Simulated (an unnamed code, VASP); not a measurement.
**PbSe: VASP beside the unnamed code**

INCAR

```
  PREC = Accurate
  ENCUT = 600
  EDIFF = 1E-6
  ISMEAR = 0
  SIGMA = 0.1
  LREAL = False
  LASPH = True
  NELM = 80
  ALGO = Normal
  ISIF = 3
  LWAVE = False
  LCHARG = False
  GGA = PE
  IBRION = 2
  NSW = 90
  EDIFFG = -0.04
```

The input KPOINTS:

```
regular mesh
0
Gamma
  4 4 4
```

File POSCAR:

```
PbSe
1.0
    4.9969590800      0.0000000000      0.0000000000
    0.0000000000      4.9969590800      0.0000000000
    0.0000000000      0.0000000000      7.0667672900
Pb Se
2 2
Direct
    0.5000000000      0.0000000000      0.7500000000
    0.0000000000      0.5000000000      0.2500000000
    0.0000000000      0.0000000000      0.0000000000
    0.5000000000      0.5000000000      0.0000000000
```

Input for the unnamed code:

```yaml
crystal:
  lattice:
    - [4.99695908, 0.0, 0.0]
    - [0.0, 4.99695908, 0.0]
    - [0.0, 0.0, 7.06676729]
  atoms:
    - { symbol: Pb, position: [0.5, 0.0, 0.75] }
    - { symbol: Pb, position: [0.0, 0.5, 0.25] }
    - { symbol: Se, position: [0.0, 0.0, 0.0] }
    - { symbol: Se, position: [0.5, 0.5, 0.0] }
basis:
  ecutwfc: 420
kpoints:
  mp_grid: { grid: [4, 4, 4] }
hamiltonian:
  xc: pbe
scf:
  occupations: { method: gaussian, width: 0.1 }
  lower_state_search: "off"
output:
  forces: true
  stress: true
  eigenvalues: true
relax:
  adjacent_minimum: "off"
  f_tol: 0.04
  max_steps: 70
  cell: { stress_tol: 0.4 }
```

Change from the starting cell: ordered vacancies on the anion sites of fluorite (P4/nmm, No. 129).

Alike in both runs: task relaxation of cell and atoms; functional PBE; k mesh 4 × 4 × 4; occupations gaussian, width 0.1 eV; no spin polarisation.

|  | VASP | unnamed code |
| --- | --- | --- |
| version | VASP 6.6.1 | unnamed code |
| potentials or method | VASP PAW PBE potentials, release 64 (Pb_d, Se), cutoff 600 eV | scalar-relativistic, plane waves, PAW |
| valence electrons in the cell | 40 | 60 |

The unnamed code gave:

* gap on the k mesh at the Fermi level, each at its own relaxed structure (eV): 0.83
* relaxed volume (Å³/atom): 30.77
* relaxed length of the cell vector where the two differ most in proportion (Å): 4.315

Question: Estimate VASP's values.

Answer: gap on the k mesh at the Fermi level, each at its own relaxed structure (eV): 0.79; relaxed volume (Å³/atom): 30.30; relaxed length of the cell vector where the two differ most in proportion (Å): 4.221.

VASP's potentials hold 40 valence electrons a cell and the unnamed code's 60, so a difference there can come from the potentials and not from the codes.

Neither program's run includes spin-orbit coupling. Noted on VASP's run: the volume moved by over 15 %.

Time and hardware:

- unnamed code: 103 s of wall time on 1 thread of an Arm Neoverse V1, started by `dft run input.yaml --threads 1 --pin off --max-ram 2048MiB --backend cpu --events-out ev --progress --plain --runs-dir out`.

Each time is that of a single run on a shared host, so it is rough. The unnamed code's time covers its whole relaxation, of 14 steps. The unnamed code was a development build.
